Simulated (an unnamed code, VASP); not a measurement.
Mn2Cu in VASP and in the unnamed code

File INCAR:

```
PREC = Accurate ; ENCUT = 600
EDIFF = 1E-6 ; ISMEAR = 0
SIGMA = 0.1 ; LREAL = False
LASPH = True ; NELM = 200
ALGO = Normal ; ISIF = 2
LWAVE = False ; LCHARG = True
ISPIN = 2 ; MAGMOM = 4 4 4 4 0 0
LORBIT = 11 ; LMAXMIX = 4
GGA = PE ; LELF = True
LVHAR = True ; NBANDS = 50
GGA_COMPAT = False
```

Contents of KPOINTS:

```
regular mesh
0
Gamma
  6 6 2
```

File POSCAR:

```
Mn2Cu
1.0
    3.4175112600      0.0000000000      0.0000000000
   -1.7087556300      2.9596515700      0.0000000000
    0.0000000000      0.0000000000      7.6335587700
Mn Cu
4 2
Direct
    0.3333333300      0.6666666700      0.7500000000
    0.3333333300      0.6666666700      0.0833333300
    0.6666666700      0.3333333300      0.9166666700
    0.6666666700      0.3333333300      0.2500000000
    0.3333333300      0.6666666700      0.4166666700
    0.6666666700      0.3333333300      0.5833333300
```

Input for the unnamed code:

```yaml
crystal:
  lattice:
    - [3.41751126, 0.0, 0.0]
    - [-1.70875563, 2.95965157, 0.0]
    - [0.0, 0.0, 7.63355877]
  atoms:
    - { symbol: Mn, position: [0.33333333, 0.66666667, 0.75], spin: 4.0 }
    - { symbol: Mn, position: [0.33333333, 0.66666667, 0.08333333], spin: 4.0 }
    - { symbol: Mn, position: [0.66666667, 0.33333333, 0.91666667], spin: 4.0 }
    - { symbol: Mn, position: [0.66666667, 0.33333333, 0.25], spin: 4.0 }
    - { symbol: Cu, position: [0.33333333, 0.66666667, 0.41666667] }
    - { symbol: Cu, position: [0.66666667, 0.33333333, 0.58333333] }
basis:
  ecutwfc: 420
kpoints:
  mp_grid: { grid: [6, 6, 2] }
hamiltonian:
  xc: pbe
scf:
  occupations: { method: gaussian, width: 0.1 }
  lower_state_search: "off"
output:
  forces: true
  stress: true
  eigenvalues: true
  populations: true
magnetization:
  spin_polarized: true
```

Alike in both runs: task single point; functional PBE; k mesh 6 × 6 × 2; occupations gaussian, width 0.1 eV; collinear spin.

|  | VASP | unnamed code |
| --- | --- | --- |
| version | VASP 6.6.1 | unnamed code |
| potentials or method | VASP PAW PBE potentials, release 64 (Mn_pv, Cu) | scalar-relativistic, plane waves, PAW |
| plane-wave cutoff (eV) | 600 | 420 |
| valence electrons in the cell | 74 | 98 |

```tsv
	VASP	unnamed code	unnamed code less VASP
gap on the k mesh at the Fermi level (eV)	none	none	-
pressure (GPa)	12.4	11.8	-0.54
traceless stress, the component that is largest in VASP (GPa)	6.91	6.52	-0.383
rms of the force components (eV/Å)	0.527	0.530	+0.0035
net moment per atom (μB)	0.44	0.44	-0.005
size of the moment on the site where the two differ most (μB)	2.51	2.36	-0.146
```

Site moments also hang on the region over which each program counts them. Atom by atom the forces differ by 0.005 eV/Å (rms over components). A gap of «none» marks a metal or a gap that the smearing closes. With one functional, cell and mesh, what is left measures potentials, basis and numerics. VASP's potentials hold 74 valence electrons a cell and the unnamed code's 98, so a difference there can come from the potentials and not from the codes. The unnamed code's warnings: seeded moment not kept.

The k mesh is coarse, so the values compare programs but aren't converged.

Run times:

- unnamed code: 21 s of wall time on 1 thread of an Intel Xeon Platinum 8259CL (Skylake/Cascade Lake), started by `dft run input.yaml --threads 1 --pin off --max-ram 2560MiB --backend cpu --events-out ev --progress --plain --runs-dir out`.

Each time is that of a single run on a host shared with other jobs, which can slow it. A time includes anything else that the run computed. The unnamed code was a development build. These times show the scale of the cost.
